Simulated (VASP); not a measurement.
Crystal: NbC.

```
Nb C
1.0
     0.00000    2.23455    2.23455
     2.23455    0.00000    2.23455
     2.23455    2.23455    0.00000
Nb C
1 1
Direct
  0.00000 0.00000 0.00000
  0.50000 0.50000 0.50000
```

- Program: VASP 6.6.1
- Task: relaxation of cell and atoms
- Functional: PBEsol
- Dispersion: D3(BJ)
- Potentials or basis: VASP PAW PBE potentials, release 64 (Nb_sv, C)
- Cutoff: 600 eV
- k mesh: 10 × 10 × 10
- Occupations: fermi-dirac, width 0.05 eV
- Spin: no spin polarisation

At the start: pressure -11.4 GPa; volume 11.16 Å³/atom.

Task: How do energy, volume and symmetry change on relaxing?

Result: Over 4 steps the energy falls by 14.6 meV/atom and the volume is 10.76 Å³/atom (-3.6 %); space group Fm-3m (No. 225, to 0.1 Å) before and after.

The path:
```
step  energy change (eV)  largest force (eV/Å)  pressure (GPa)  volume (Å³)
   1              0.0000                0.0000          -11.36        22.32
   2              0.1255                0.0000           32.00        19.86
   3             -0.0292                0.0000           -0.34        21.54
   4             -0.0292                0.0000           -0.03        21.52
```

Final structure:
```xyz
2
Lattice="0.0000 2.2077 2.2077 2.2077 0.0000 2.2077 2.2077 2.2077 0.0000" Properties=species:S:1:pos:R:3 pbc="T T T"
Nb    2.2077    0.0000    2.2077
C     2.2077    2.2077    2.2077
```

Caveat: the PAW data sets were made with another functional, which shifts forces and pressure a little.

Time and hardware: the PBEsol+D3(BJ) cell relaxation behind this (2 atoms in its input) took 61 s of wall time on one MPI rank of Intel Xeon Platinum 8375C (Ice Lake). Launch command: `mpirun -np 1 vasp_std > vasp.out`. The host was shared with other jobs.
